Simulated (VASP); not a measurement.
Runs of VASP 6.6.1 on CaZn3. The structure is that of space group Fm-3m (No. 225), or close to it. The cells are those of the table. 

| task | cell | gap on the mesh (eV) | pressure (GPa) |
| --- | --- | --- | --- |
| single point | a = 4.185 Å, angles 60.0°, 4 atoms | none | 31.2 |
| relaxation of cell and atoms | relaxed to 40 GPa from a = 4.746 Å, angles 60.0°, 4 atoms | none | 40.1 |
| single point | a = 4.269 Å, angles 60.0°, 4 atoms | none | (a) |
| single point | a = 4.378 Å, angles 60.0°, 4 atoms | none | 10.7 |
| relaxation of cell and atoms | relaxed to 20 GPa from a = 4.746 Å, angles 60.0°, 4 atoms | none | 19.9 |
| relaxation of cell and atoms | relaxed from a = 4.746 Å, angles 60.0°, 4 atoms | none | -0.1 |
| relaxation of cell and atoms | relaxed to 30 GPa from a = 4.746 Å, angles 60.0°, 4 atoms | none | 30.0 |

Alike in all rows: level LDA; potentials or basis VASP PAW LDA potentials, release 64 (Ca_sv, Zn); no spin polarisation; k mesh 6 × 6 × 6; cutoff (eV) 500; smearing methfessel-paxton 0.1 eV.

Question: Fill in the values left out.

Answer: (a) 20.9.

Caveats: the cell stands under pressure (at least some runs); the cell is relaxed towards a set pressure, so the run minimises the enthalpy, not the energy (at least some runs).

A gap of «none» marks levels without a gap at the run's occupations.

Wall times with 4 atoms in the input: LDA single point (3 runs), 30 to 40 s each; LDA cell relaxation (4 runs), 64 s to 4.1 min each. They ran on one MPI rank of Intel Xeon (Emerald Rapids) or Intel Xeon 8481C. Launch command: `mpirun -np 1 vasp_std > vasp.out`. This isn't a like-for-like benchmark. The hosts were shared with other jobs, which can slow a run.
